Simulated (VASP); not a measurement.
# InAg (Pm-3m) in VASP: further runs

InAg is run at these levels: LDA; tasks: single point, relaxation of cell and atoms.

Everything below comes from runs of VASP 6.6.1. Logs are shortened: lines on timing, memory, paths and dates and some standing lists are left out, and cuts for length are marked.

### Step 1. The cell of the first run

It takes space group Pm-3m (No. 221, cubic). Conventional cell: a = 3.379 Å, b = 3.379 Å, c = 3.379 Å, α = 90.00°, β = 90.00°, γ = 90.00°. In (site symmetry m-3m) has 8 Ag at 2.93 Å and 6 In at 3.38 Å within 3.9 Å. Within 3.9 Å of Ag (site symmetry m-3m) lie 8 In at 2.93 Å and 6 Ag at 3.38 Å.

### Step 2. Single point, LDA

The input, INCAR:

```
PREC = Accurate ; ENCUT = 500
EDIFF = 1E-6 ; ISMEAR = 0
SIGMA = 0.15 ; LREAL = False
LASPH = True ; NELM = 120
ALGO = Normal ; ISIF = 2
LWAVE = False ; LCHARG = False
GGA = CA ; NBANDS = 19
GGA_COMPAT = False
```

The input, KPOINTS:

```
Automatic mesh
0
Gamma
  14 14 14
```

The input, POSCAR:

```
InAg
1.0
    3.3788916316      0.0000000000      0.0000000000
    0.0000000000      3.3788916316      0.0000000000
    0.0000000000      0.0000000000      3.3788916316
In Ag
1 1
Direct
    0.5000000000      0.5000000000      0.5000000000
    0.0000000000      0.0000000000      0.0000000000
```

Potentials or basis: VASP PAW LDA potentials, release 64 (In_d, Ag).

Started as:

```console
cat potpaw_LDA.64/In_d/POTCAR potpaw_LDA.64/Ag/POTCAR > POTCAR
mpirun -np 1 vasp_std > vasp.out
```

OUTCAR:

```text
PREC = Accurate
   ENCUT = 500
   EDIFF = 1E-6
   ISMEAR = 0
   LREAL = False
   LASPH = True
   NELM = 120
   ISIF = 2
   GGA = CA

 ion  position               nearest neighbor table
   1  0.500  0.500  0.500-   2 2.93   2 2.93   2 2.93   2 2.93   2 2.93   2 2.93   2 2.93   2 2.93

   2  0.000  0.000  0.000-   1 2.93   1 2.93   1 2.93   1 2.93   1 2.93   1 2.93   1 2.93   1 2.93

  LATTYP: Found a simple cubic cell.
 ALAT       =     3.3788916316

  Lattice vectors:

 A1 = (   3.3788916316,   0.0000000000,   0.0000000000)
 A2 = (   0.0000000000,   3.3788916316,   0.0000000000)
 A3 = (   0.0000000000,   0.0000000000,   3.3788916316)

Analysis of symmetry for initial positions (statically):
=====================================================================
 Subroutine PRICEL returns:
 Original cell was already a primitive cell.

 Routine SETGRP: Setting up the symmetry group for a
 simple cubic supercell.

 Subroutine GETGRP returns: Found 48 space group operations
 (whereof 48 operations were pure point group operations)
 out of a pool of 48 trial point group operations.

The static configuration has the point symmetry O_h .

Analysis of symmetry for dynamics (positions and initial velocities):
=====================================================================
 Subroutine PRICEL returns:
 Original cell was already a primitive cell.

 Routine SETGRP: Setting up the symmetry group for a
 simple cubic supercell.

 Subroutine GETGRP returns: Found 48 space group operations
 (whereof 48 operations were pure point group operations)
 out of a pool of 48 trial point group operations.

The dynamic configuration has the point symmetry O_h .

 Subroutine INISYM returns: Found 48 space group operations
 (whereof 48 operations are pure point group operations),
 and found     1 'primitive' translations

----------------------------------------------------------------------------------------

                                     Primitive cell

  volume of cell :      38.5765

  direct lattice vectors                    reciprocal lattice vectors
     3.378891632  0.000000000  0.000000000     0.295955038  0.000000000  0.000000000
     0.000000000  3.378891632  0.000000000     0.000000000  0.295955038  0.000000000
     0.000000000  0.000000000  3.378891632     0.000000000  0.000000000  0.295955038

[... 72 lines left out ...]
   NGXF,Y,Z  is equivalent  to a cutoff of  27.55, 27.55, 27.55 a.u.
 SYSTEM =  unknown system
   PREC   = accura    normal or accurate (medium, high low for compatibility)
   ISTART =      0    job   : 0-new  1-cont  2-samecut
   ICHARG =      2    charge: 1-file 2-atom 10-const
   ISPIN  =      1    spin polarized calculation?
   LNONCOLLINEAR =      F non collinear calculations
   LSORBIT =      F    spin-orbit coupling
   LASPH  =      T    aspherical Exc in radial PAW
   ENCUT  =  500.0 eV  36.75 Ry    6.06 a.u.   6.16  6.16  6.16*2*pi/ulx,y,z
   NELM   =    120;   NELMIN=  2; NELMDL= -5     # of ELM steps
   EDIFF  = 0.1E-05   stopping-criterion for ELM
   LREAL  =      F    real-space projection
[... 7 lines left out ...]
   TEBEG  =    0.0;   TEEND  =   0.0 temperature during run
   PSTRESS=    0.0 pullay stress
   NELECT =      24.0000    total number of electrons
   NUPDOWN=      -1.0000    fix difference up-down
   EMIN   =  10.00;   EMAX   =-10.00  energy-range for DOS
   EFERMI =   0.00;   METHOD = LEGACY
   ISMEAR =     0;   SIGMA  =   0.15  broadening in eV -4-tet -1-fermi 0-gaus
   EFERMI_NEDOS =   21; number of points for ismear=-14 and -15
   IALGO  =     38    algorithm
   IMIX   =      4    mixing-type and parameters
     AMIX     =   0.40;   BMIX     =  1.00
     AMIX_MAG =   1.60;   BMIX_MAG =  1.00
  volume/ion in A,a.u.               =      19.29       130.16
  Fermi-wavevector in a.u.,A,eV,Ry     =   1.397562  2.641009 26.574609  1.953179
  Thomas-Fermi vector in A             =   2.520806
   LORBIT       =      0    0 simple, 1 ext, 2 COOP (PROOUT), +10 PAW based schemes
   GGA     = CA    functional components
   LHFCALC =     F    Hartree Fock is set to
   AEXX    =    0.0000 exact exchange contribution
   IVDW    =     0    specifies the selected vdW correction
   LEPSILON=     F    determine dielectric tensor
   LRPA    =     F    only Hartree local field effects (RPA)
 non-spin polarized calculation
 Gauss-broadening in eV      SIGMA  =   0.15
  energy-cutoff  :      500.00
  volume of cell :       38.58
 maximum number of plane-waves:       996
 NGX is ok and might be reduce to    28

 number of electron      23.9999992 magnetization

 Free energy of the ion-electron system (eV)
  ---------------------------------------------------
  ext. energy  EPLUGINS =         0.00000000
  ---------------------------------------------------
  free energy    TOTEN  =        -6.92671753 eV

  energy without entropy =       -6.91768596  energy(sigma->0) =       -6.92220175

 E-fermi :   9.4507     XC(G=0): -11.9870

 val. band max:        9.4496778398   @ k =   0.4286   0.3571   0.0000
 cond. band min:       9.4531905635   @ k =   0.5000   0.4286   0.2857
 fundamental gap:      0.0035127237
 Fermi energy:         9.4506761585

 k-point     1 :       0.0000    0.0000    0.0000
  band No.  band energies     occupation
      1      -5.5854      2.00000
      2      -5.5854      2.00000
      3      -5.2708      2.00000
      4      -5.2708      2.00000
      5      -5.2708      2.00000
      6      -0.7800      2.00000
[... 505 lines left out ...]
      6       1.5185      2.00000
[... 11 lines left out ...]
     18      20.7938      0.00000
     19      22.8479      0.00000

 [... further k-points ...]

------------------------ aborting loop because EDIFF is reached ----------------------------------------

  FORCE on cell =-STRESS in cart. coord.  units (eV):
  Direction    XX          YY          ZZ          XY          YZ          ZX
  --------------------------------------------------------------------------------------
  -------------------------------------------------------------------------------------
  Total        0.0061899      0.0061899      0.0061899     -0.0000000      0.0000000      0.0000000
  in kB        0.2570803      0.2570803      0.2570803     -0.0000000      0.0000000      0.0000000
  external PRESSURE =       0.2570803 kB  Pullay stress =       0.0000000 kB

 VOLUME and BASIS-vectors are now :
 -----------------------------------------------------------------------------
  energy-cutoff  :      500.00
  volume of cell :       38.58
      direct lattice vectors                 reciprocal lattice vectors
     3.378891632  0.000000000  0.000000000     0.295955038  0.000000000  0.000000000
     0.000000000  3.378891632  0.000000000     0.000000000  0.295955038  0.000000000
     0.000000000  0.000000000  3.378891632     0.000000000  0.000000000  0.295955038

 POSITION                                       TOTAL-FORCE (eV/Angst)
 -----------------------------------------------------------------------------------
      1.68945      1.68945      1.68945         0.000000      0.000000      0.000000
      0.00000      0.00000      0.00000         0.000000      0.000000      0.000000
 -----------------------------------------------------------------------------------
    total drift:                                0.000000      0.000000      0.000000

  FREE ENERGIE OF THE ION-ELECTRON SYSTEM (eV)
  ---------------------------------------------------
  free  energy   TOTEN  =        -6.9267175313 eV

  energy  without entropy=       -6.9176859626  energy(sigma->0) =       -6.92220175
```

stdout:

```text
POSCAR found type information on POSCAR InAg
 POSCAR found :  2 types and       2 ions
 scaLAPACK will be used
 LDA part: xc-table for (Slater(with rela. corr.)+CA(PZ))
 , standard interpolation
 POSCAR, INCAR and KPOINTS ok, starting setup
 FFT: planning ... GRIDC
 FFT: planning ... GRID_SOFT
 FFT: planning ... GRID
 WAVECAR not read
 entering main loop
```

Wall time 82 s (1 thread of Intel Xeon 8481C, shared host); peak memory 0.21 GiB.

What came out:

```yaml
Free_energy: -6.9267 eV
Pressure: 0.0 GPa
Band_gap_on_the_k_mesh: zero (bands 12 and 13 overlap by 4.19 eV)
```

Caveat: spin-orbit coupling is left out, which moves the levels of the heavy elements.

### Step 3. Relaxation of cell and atoms, LDA

This run uses another cell than the first one, of 20.80 Å³/atom.

The input, INCAR:

```
PREC     = Accurate       # precision mode
ENCUT    = 500            # plane-wave cutoff, eV
EDIFF    = 1E-7           # SCF threshold, eV
ISMEAR   = 0              # smearing method
SIGMA    = 0.1            # smearing width, eV
LREAL    = F              # projectors in reciprocal space
LASPH    = T              # aspherical terms in the spheres
NELM     = 120            # most SCF steps
ALGO     = Normal         # electronic algorithm
ISIF     = 3              # what is computed and relaxed
LWAVE    = F              # write WAVECAR
LCHARG   = F              # write CHGCAR
GGA      = CA             # functional
IBRION   = 2              # ionic algorithm
NSW      = 100            # ionic steps
EDIFFG   = -0.005         # ionic threshold
GGA_COMPAT= F            
NELMIN   = 4
```

The input, KPOINTS:

```
regular mesh
0
Gamma
  12 12 12
```

The input, POSCAR:

```
InAg
1.0
    3.4647886600      0.0000000000      0.0000000000
    0.0000000000      3.4647886600      0.0000000000
    0.0000000000      0.0000000000      3.4647886600
In Ag
1 1
Direct
    0.5000000000      0.5000000000      0.5000000000
    0.0000000000      0.0000000000      0.0000000000
```

Potentials or basis: VASP PAW LDA potentials, release 64 (In_d, Ag).

Started as:

```console
cat potpaw_LDA.64/In_d/POTCAR potpaw_LDA.64/Ag/POTCAR > POTCAR
mpirun -np 1 vasp_std > vasp.out
```

Run time: 2.8 min. Hardware: 1 thread of Intel Xeon 8481C, shared host; peak memory 0.19 GiB.

It converged, with:

```
Free energy                           : -6.9291 eV
Relaxed volume                        : 19.30 Å³/atom
Relaxed cell                          : a = 3.380 Å, b = 3.380 Å, c = 3.380 Å, α = 90.00°, β = 90.00°, γ = 90.00°
Space group after relaxing (to 0.1 Å) : Pm-3m (No. 221)
Energy gained by relaxing             : 24.9 meV/atom
Ionic steps                           : 3
Pressure after relaxing               : 0.0 GPa
Band gap on the k mesh                : zero (bands 12 and 13 overlap by 4.18 eV)
```

The path:
| step | energy change (eV) | largest force (eV/Å) | pressure (GPa) | volume (Å³) |
| --- | --- | --- | --- | --- |
| 1 | 0.0000 | 0.0000 | -4.94 | 41.59 |
| 2 | -0.0459 | 0.0000 | 1.71 | 37.85 |
| 3 | -0.0499 | 0.0000 | 0.01 | 38.61 |

Final structure:
```
In Ag
1.0
     3.37979    0.00000    0.00000
     0.00000    3.37979    0.00000
     0.00000    0.00000    3.37979
In Ag
1 1
Direct
  0.50000 0.50000 0.50000
  0.00000 0.00000 0.00000
```

Levels at points of the mesh, in eV from the Fermi level:
| k point | band 10 | band 11 | band 12 | band 13 | band 14 | band 15 |
| --- | --- | --- | --- | --- | --- | --- |
| (0.00, 0.00, 0.00) | -4.88 | -4.88 | 3.11 | 3.11 | 3.11 | 6.70 |
| (0.50, 0.00, 0.00) | -5.45 | -4.93 | -3.66 | 7.57 | 7.57 | 8.85 |
| (0.50, 0.50, 0.00) | -4.51 | -2.85 | -2.85 | -1.05 | 0.32 | 8.11 |
| (0.50, 0.50, 0.50) | -4.49 | -1.12 | 2.39 | 2.39 | 2.39 | 2.53 |

Caveat: spin-orbit coupling is left out, which moves the levels of the heavy elements.

### Step 4. Single point, LDA

The input, INCAR:

```
SYSTEM = InAg
PREC = Accurate
ENCUT = 500
EDIFF = 1E-6
ISMEAR = 0
SIGMA = 0.15
LREAL = .FALSE.
LASPH = .TRUE.
NELM = 120
ALGO = Normal
ISIF = 2
LWAVE = .FALSE.
LCHARG = .FALSE.
NBANDS = 19
GGA_COMPAT = .FALSE.
```

The input, KPOINTS:

```
regular mesh
0
G
  14 14 14
  0 0 0
```

The input, POSCAR:

```
InAg
1.0
    3.3788916316      0.0000000000      0.0000000000
    0.0000000000      3.3788916316      0.0000000000
    0.0000000000      0.0000000000      3.3788916316
In Ag
1 1
Direct
    0.5000000000      0.5000000000      0.5000000000
    0.0000000000      0.0000000000      0.0000000000
```

Started as:

```console
cat potpaw_LDA.64/In_d/POTCAR potpaw_LDA.64/Ag/POTCAR > POTCAR
mpirun -np 1 vasp_std > vasp.out
```

It took 45 s on 1 thread of Intel Xeon (Emerald Rapids), shared host; peak memory 0.21 GiB.

Results (log left out):

- Free energy: -6.9267 eV
- Pressure: 0.0 GPa
- Band gap on the k mesh: zero (bands 12 and 13 overlap by 4.19 eV)

Levels at points of the mesh, in eV from the Fermi level:
```
           k point  band 9  band 10  band 11  band 12  band 13  band 14  band 15  band 16
(0.00, 0.00, 0.00)   -4.94    -4.94    -4.94     3.05     3.05     3.05     6.66     8.70
(0.50, 0.00, 0.00)   -5.51    -5.51    -4.98    -3.71     7.53     7.53     8.80     8.80
(0.50, 0.50, 0.00)   -5.18    -4.56    -2.90    -2.90    -1.10     0.27     8.06    10.09
(0.50, 0.50, 0.50)   -4.54    -4.54    -1.17     2.34     2.34     2.34     2.48     2.48
```

Caveat: spin-orbit coupling is left out, which moves the levels of the heavy elements.
